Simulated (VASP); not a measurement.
# BaO (Fm-3m) in VASP: single point with PBE

Aim: the single point of BaO with PBE.

All numbers are computed with VASP 6.6.1; they aren't measurements. Logs are shortened: lines on timing, memory, paths and dates and some standing lists are left out, and cuts for length are marked.

### Step 1. The cell of the first run

Symmetry: Fm-3m, No. 225, cubic system. The conventional cell has a = 5.574 Å, b = 5.574 Å, c = 5.574 Å, α = 90.00°, β = 90.00°, γ = 90.00°. Within 3.7 Å of Ba (site symmetry m-3m) lie 6 O at 2.79 Å. O (site symmetry m-3m) has 6 Ba at 2.79 Å within 3.7 Å.

### Step 2. Single point, PBE

The input, INCAR:

```
PREC = Accurate
ENCUT = 1340
EDIFF = 1E-6
ISMEAR = 0
SIGMA = 0.1
LREAL = F
LASPH = T
NELM = 120
ALGO = Normal
ISIF = 2
LWAVE = F
LCHARG = F
GGA = PE
NBANDS = 24
GGA_COMPAT = F
```

The input, KPOINTS:

```
Automatic mesh
0
Gamma
  4 4 4
```

The input, POSCAR:

```
BaO
1.0
    3.9414114873      0.0000000000      0.0000000000
    0.0000000000      3.9414114873      0.0000000000
    0.0000000000      0.0000000000      5.5739975803
Ba O
2 2
Direct
    0.0000000000      0.0000000000      0.0000000000
    0.5000000000      0.5000000000      0.5000000000
    0.5000000000      0.5000000000      0.0000000000
    0.0000000000      0.0000000000      0.5000000000
```

Potentials or basis: VASP PAW PBE potentials, release 64 (Ba_sv, O_h).

Launch:

```
$ cat potpaw_PBE.64/Ba_sv/POTCAR potpaw_PBE.64/O_h/POTCAR > POTCAR
$ mpirun -np 1 vasp_std > vasp.out
```

OUTCAR:

```text
PREC = Accurate
   ENCUT = 1340
   EDIFF = 1E-6
   ISMEAR = 0
   LREAL = F
   LASPH = T
   NELM = 120
   ISIF = 2
   GGA = PE

 ion  position               nearest neighbor table
   1  0.000  0.000  0.000-   3 2.79   3 2.79   3 2.79   3 2.79   4 2.79   4 2.79   2 3.94   2 3.94
                             2 3.94   2 3.94   2 3.94   2 3.94   2 3.94   2 3.94
   2  0.500  0.500  0.500-   4 2.79   4 2.79   4 2.79   4 2.79   3 2.79   3 2.79   1 3.94   1 3.94
                             1 3.94   1 3.94   1 3.94   1 3.94   1 3.94   1 3.94
   3  0.500  0.500  0.000-   1 2.79   1 2.79   1 2.79   1 2.79   2 2.79   2 2.79
   4  0.000  0.000  0.500-   2 2.79   2 2.79   2 2.79   2 2.79   1 2.79   1 2.79

  LATTYP: Found a simple tetragonal cell.
 ALAT       =     3.9414114873
 C/A-ratio  =     1.4142135624

  Lattice vectors:

 A1 = (   3.9414114873,   0.0000000000,   0.0000000000)
 A2 = (   0.0000000000,   3.9414114873,   0.0000000000)
 A3 = (   0.0000000000,   0.0000000000,   5.5739975803)

Analysis of symmetry for initial positions (statically):
=====================================================================
 Subroutine PRICEL returns following result:

  LATTYP: Found a face centered cubic cell.
 ALAT       =     5.5739975803

  Lattice vectors:

 A1 = (  -1.9707057436,  -1.9707057436,  -2.7869987902)
 A2 = (   1.9707057436,  -1.9707057436,  -2.7869987902)
 A3 = (   0.0000000000,  -3.9414114873,   0.0000000000)

   2 primitive cells build up your supercell.

 Routine SETGRP: Setting up the symmetry group for a
 simple tetragonal supercell.

 Subroutine GETGRP returns: Found 16 space group operations
 (whereof 16 operations were pure point group operations)
 out of a pool of 16 trial point group operations.

The static configuration has the point symmetry D_4h.

Analysis of symmetry for dynamics (positions and initial velocities):
=====================================================================
 Subroutine PRICEL returns following result:

  LATTYP: Found a face centered cubic cell.
 ALAT       =     5.5739975803

  Lattice vectors:

 A1 = (  -1.9707057436,  -1.9707057436,  -2.7869987902)
 A2 = (   1.9707057436,  -1.9707057436,  -2.7869987902)
 A3 = (   0.0000000000,  -3.9414114873,   0.0000000000)

   2 primitive cells build up your supercell.

 Routine SETGRP: Setting up the symmetry group for a
 simple tetragonal supercell.

 Subroutine GETGRP returns: Found 16 space group operations
 (whereof 16 operations were pure point group operations)
 out of a pool of 16 trial point group operations.

The dynamic configuration has the point symmetry D_4h.

 Subroutine INISYM returns: Found 16 space group operations
 (whereof 16 operations are pure point group operations),
 and found     2 'primitive' translations

----------------------------------------------------------------------------------------

                                     Primitive cell

  volume of cell :      43.2953

  direct lattice vectors                    reciprocal lattice vectors
    -1.970705744 -1.970705744 -2.786998790    -0.253716214  0.000000000 -0.179404455
     1.970705744 -1.970705744 -2.786998790     0.253716214  0.000000000 -0.179404455
     0.000000000 -3.941411487  0.000000000     0.000000000 -0.253716214  0.179404455

  length of vectors
     3.941411487  3.941411487  3.941411487     0.310737632  0.310737632  0.310737632

  position of ions in fractional coordinates (direct lattice)
     0.000000000  0.000000000  0.000000000
     0.500000000  0.500000000  0.500000000

  ion indices of the primitive-cell ions
   primitive index   ion index
                 1           1
                 2           4

----------------------------------------------------------------------------------------

 KPOINTS: Automatic mesh

Automatic generation of k-mesh.
 Grid dimensions read from file:
 generate k-points for:    4    4    4

 Generating k-lattice:

  Cartesian coordinates                     Fractional coordinates (reciprocal lattice)
     0.063429053  0.000000000  0.000000000     0.250000000  0.000000000  0.000000000
     0.000000000  0.063429053  0.000000000     0.000000000  0.250000000  0.000000000
     0.000000000  0.000000000  0.044851114     0.000000000  0.000000000  0.250000000

  Length of vectors
     0.063429053  0.063429053  0.044851114

  Shift w.r.t. Gamma in fractional coordinates (k-lattice)
     0.000000000  0.000000000  0.000000000

 Subroutine IBZKPT returns following result:
 ===========================================

 Found     18 irreducible k-points:

 Following reciprocal coordinates:
            Coordinates               Weight
  0.000000  0.000000  0.000000      1.000000
  0.250000  0.000000  0.000000      4.000000
  0.500000  0.000000  0.000000      2.000000
  0.250000  0.250000  0.000000      4.000000
  0.500000  0.250000  0.000000      4.000000
  0.500000  0.500000  0.000000      1.000000
[... 10 lines left out ...]
  0.500000  0.250000  0.500000      4.000000
  0.500000  0.500000  0.500000      1.000000
   k-points           NKPTS =     18   k-points in BZ     NKDIM =     18   number of bands    NBANDS=     24
   number of dos      NEDOS =    301   number of ions     NIONS =      4
   total plane-waves  NPLWV = 161280
   dimension x,y,z NGX =    48 NGY =   48 NGZ =   70
   dimension x,y,z NGXF=    96 NGYF=   96 NGZF=  140
   ions per type =               2   2
   NGX,Y,Z   is equivalent  to a cutoff of  20.25, 20.25, 20.88 a.u.
   NGXF,Y,Z  is equivalent  to a cutoff of  40.49, 40.49, 41.76 a.u.
 SYSTEM =  unknown system
   PREC   = accura    normal or accurate (medium, high low for compatibility)
   ISTART =      0    job   : 0-new  1-cont  2-samecut
   ICHARG =      2    charge: 1-file 2-atom 10-const
   ISPIN  =      1    spin polarized calculation?
   LNONCOLLINEAR =      F non collinear calculations
   LSORBIT =      F    spin-orbit coupling
   LASPH  =      T    aspherical Exc in radial PAW
   ENCUT  = 1340.0 eV  98.49 Ry    9.92 a.u.  11.76 11.76 16.64*2*pi/ulx,y,z
   NELM   =    120;   NELMIN=  2; NELMDL= -5     # of ELM steps
   EDIFF  = 0.1E-05   stopping-criterion for ELM
   LREAL  =      F    real-space projection
   EDIFFG = 0.1E-04   stopping-criterion for IOM
   NSW    =      0    number of steps for IOM
   IBRION =     -1    ionic relax: 0-MD 1-quasi-New 2-CG
   NFREE  =      0    steps in history (QN), initial steepest desc. (CG)
   ISIF   =      2    stress and relaxation
   ISYM   =      2    0-nonsym 1-usesym 2-fastsym
   POTIM  = 0.5000    time-step for ionic-motion
   TEBEG  =    0.0;   TEEND  =   0.0 temperature during run
   PSTRESS=    0.0 pullay stress
   NELECT =      32.0000    total number of electrons
   NUPDOWN=      -1.0000    fix difference up-down
   EMIN   =  10.00;   EMAX   =-10.00  energy-range for DOS
   EFERMI =   0.00;   METHOD = LEGACY
   ISMEAR =     0;   SIGMA  =   0.10  broadening in eV -4-tet -1-fermi 0-gaus
   EFERMI_NEDOS =   21; number of points for ismear=-14 and -15
   IALGO  =     38    algorithm
   IMIX   =      4    mixing-type and parameters
     AMIX     =   0.40;   BMIX     =  1.00
     AMIX_MAG =   1.60;   BMIX_MAG =  1.00
  volume/ion in A,a.u.               =      21.65       146.09
  Fermi-wavevector in a.u.,A,eV,Ry     =   1.174811  2.220071 18.778505  1.380181
  Thomas-Fermi vector in A             =   2.311202
   LORBIT       =      0    0 simple, 1 ext, 2 COOP (PROOUT), +10 PAW based schemes
   GGA     = PE    functional components
   LHFCALC =     F    Hartree Fock is set to
   AEXX    =    0.0000 exact exchange contribution
   IVDW    =     0    specifies the selected vdW correction
   LEPSILON=     F    determine dielectric tensor
   LRPA    =     F    only Hartree local field effects (RPA)
 non-spin polarized calculation
 Gauss-broadening in eV      SIGMA  =   0.10
  energy-cutoff  :     1340.00
  volume of cell :       86.59
 maximum number of plane-waves:      9709
 NGX is ok and might be reduce to    48

 number of electron      32.0000002 magnetization

 Free energy of the ion-electron system (eV)
  ---------------------------------------------------
  ext. energy  EPLUGINS =         0.00000000
  ---------------------------------------------------
  free energy    TOTEN  =       -23.62034752 eV

  energy without entropy =      -23.62034752  energy(sigma->0) =      -23.62034752

 E-fermi :   2.4053     XC(G=0):  -9.5336

 val. band max:        1.9258391529   @ k =   0.5000   0.5000   0.0000
 cond. band min:       3.9619627856   @ k =   0.5000   0.5000   0.0000
 fundamental gap:      2.0361236326
 Fermi energy:         2.4053462717

 k-point     1 :       0.0000    0.0000    0.0000
  band No.  band energies     occupation
      1     -23.9880      2.00000
      2     -23.6882      2.00000
      3     -13.1845      2.00000
      4     -13.0316      2.00000
      5      -9.9348      2.00000
      6      -9.0872      2.00000
[... 16 lines left out ...]
     23       8.8357      0.00000
     24       8.8360      0.00000

 k-point     2 :       0.2500    0.0000    0.0000
  band No.  band energies     occupation
      1     -23.9053      2.00000
      2     -23.6902      2.00000
      3     -13.3778      2.00000
      4     -13.2603      2.00000
      5      -9.7151      2.00000
      6      -8.9720      2.00000
[... 16 lines left out ...]
     23       8.8249      0.00000
     24       9.6260      0.00000

 k-point     3 :       0.5000    0.0000    0.0000
  band No.  band energies     occupation
      1     -23.7567      2.00000
      2     -23.7567      2.00000
      3     -13.5244      2.00000
      4     -13.5244      2.00000
      5      -9.1963      2.00000
      6      -9.1963      2.00000
[... 16 lines left out ...]
     23       9.0673      0.00000
     24       9.0673      0.00000

 k-point     4 :       0.2500    0.2500    0.0000
  band No.  band energies     occupation
      1     -23.8375      2.00000
      2     -23.6836      2.00000
      3     -13.3712      2.00000
      4     -13.2998      2.00000
      5      -9.5373      2.00000
      6      -9.5372      2.00000
[... 16 lines left out ...]
     23       8.7877      0.00000
     24       9.6253      0.00000

 k-point     5 :       0.5000    0.2500    0.0000
  band No.  band energies     occupation
      1     -23.7227      2.00000
      2     -23.7227      2.00000
      3     -13.3672      2.00000
      4     -13.3672      2.00000
      5      -9.4288      2.00000
      6      -9.4288      2.00000
[... 16 lines left out ...]
     23      10.4699      0.00000
     24      10.4702      0.00000

 k-point     6 :       0.5000    0.5000    0.0000
  band No.  band energies     occupation
      1     -23.6882      2.00000
      2     -23.6882      2.00000
      3     -13.1845      2.00000
      4     -13.1845      2.00000
      5      -9.9349      2.00000
      6      -9.9349      2.00000
[... 16 lines left out ...]
     23      11.2021      0.00000
     24      11.2021      0.00000
[... 217 lines left out ...]
 k-point    15 :       0.5000    0.0000    0.5000
  band No.  band energies     occupation
      1     -23.7514      2.00000
      2     -23.7514      2.00000
      3     -13.7131      2.00000
      4     -13.7131      2.00000
      5      -8.7492      2.00000
      6      -8.7492      2.00000
[... 16 lines left out ...]
     23      10.0067      0.00000
     24      10.0067      0.00000

 k-point    16 :       0.2500    0.2500    0.5000
  band No.  band energies     occupation
      1     -23.7567      2.00000
      2     -23.7567      2.00000
      3     -13.5244      2.00000
      4     -13.5244      2.00000
      5      -9.1964      2.00000
      6      -9.1964      2.00000
[... 16 lines left out ...]
     23       9.0673      0.00000
     24       9.0673      0.00000

 k-point    17 :       0.5000    0.2500    0.5000
  band No.  band energies     occupation
      1     -23.7177      2.00000
      2     -23.7177      2.00000
      3     -13.5540      2.00000
      4     -13.5540      2.00000
      5      -9.1276      2.00000
      6      -9.1276      2.00000
[... 16 lines left out ...]
     23       9.7147      0.00000
     24       9.7147      0.00000

 k-point    18 :       0.5000    0.5000    0.5000
  band No.  band energies     occupation
      1     -23.6836      2.00000
      2     -23.6836      2.00000
      3     -13.3712      2.00000
      4     -13.3712      2.00000
      5      -9.5373      2.00000
      6      -9.5373      2.00000
[... 16 lines left out ...]
     23      11.5716      0.00000
     24      11.5716      0.00000

------------------------ aborting loop because EDIFF is reached ----------------------------------------

  FORCE on cell =-STRESS in cart. coord.  units (eV):
  Direction    XX          YY          ZZ          XY          YZ          ZX
  --------------------------------------------------------------------------------------
  -------------------------------------------------------------------------------------
  Total        0.8152584      0.8152584      0.8114952      0.0000000      0.0000000      0.0000000
  in kB       15.0846606     15.0846606     15.0150299      0.0000000      0.0000000      0.0000000
  external PRESSURE =      15.0614504 kB  Pullay stress =       0.0000000 kB

 VOLUME and BASIS-vectors are now :
 -----------------------------------------------------------------------------
  energy-cutoff  :     1340.00
  volume of cell :       86.59
      direct lattice vectors                 reciprocal lattice vectors
     3.941411487  0.000000000  0.000000000     0.253716214  0.000000000  0.000000000
     0.000000000  3.941411487  0.000000000     0.000000000  0.253716214  0.000000000
     0.000000000  0.000000000  5.573997580     0.000000000  0.000000000  0.179404455

 POSITION                                       TOTAL-FORCE (eV/Angst)
 -----------------------------------------------------------------------------------
      0.00000      0.00000      0.00000         0.000000     -0.000000      0.000000
      1.97071      1.97071      2.78700         0.000000     -0.000000      0.000000
      1.97071      1.97071      0.00000        -0.000000      0.000000     -0.000000
      0.00000      0.00000      2.78700         0.000000     -0.000000      0.000000
 -----------------------------------------------------------------------------------
    total drift:                                0.000000     -0.000000      0.000000

  FREE ENERGIE OF THE ION-ELECTRON SYSTEM (eV)
  ---------------------------------------------------
  free  energy   TOTEN  =       -23.6203475155 eV

  energy  without entropy=      -23.6203475155  energy(sigma->0) =      -23.62034752
```

Wall time 2.3 min (1 thread of Intel Xeon Platinum 8259CL at 2.50GHz (Skylake/Cascade Lake), shared host); peak memory 0.46 GiB.

Results:

```
Free energy            : -23.6203 eV
Pressure               : 1.5 GPa
Band gap on the k mesh : 2.04 eV
```

Caveat: spin-orbit coupling is left out, which moves the levels of the heavy elements. A k mesh can miss the band edges.
